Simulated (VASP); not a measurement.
Br, 4 atoms in the cell. It takes space group Cmce (No. 64, orthorhombic). Conventional cell: a = 6.650 Å, b = 3.926 Å, c = 8.418 Å, α = 90.00°, β = 90.00°, γ = 90.00°. Br (site symmetry m) has 3 Br at 2.40 to 2.93 Å within 3.2 Å. 

| Quantity | Value |
| --- | --- |
| Program | VASP 6.6.1 |
| Task | single point |
| Functional | LDA |
| Potentials or basis | VASP PAW LDA potentials, release 64 (Br) |
| Cutoff | 500 eV |
| k mesh | 9 × 9 × 4 |
| Occupations | fermi-dirac, width 0.05 eV |
| Spin | no spin polarisation |
| Dipole correction | no |
| Further INCAR settings | ALGO = Normal; EDIFF = 1e-06; NBANDS = 22 |

Potentials or basis: VASP PAW LDA potentials, release 64 (Br).

Run with:

```sh
$ cat potpaw_LDA.64/Br/POTCAR > POTCAR
$ mpirun -np 1 vasp_std > vasp.out
```

Hardware: 1 thread of Intel Xeon 8481C, with other jobs on the host.

Q: How long does it take, and how much memory?

A: Run time: 2 min on 1 thread of Intel Xeon 8481C, with other jobs on the host, peak memory 0.26 GiB. Counts: scf iterations 12, k points 75.
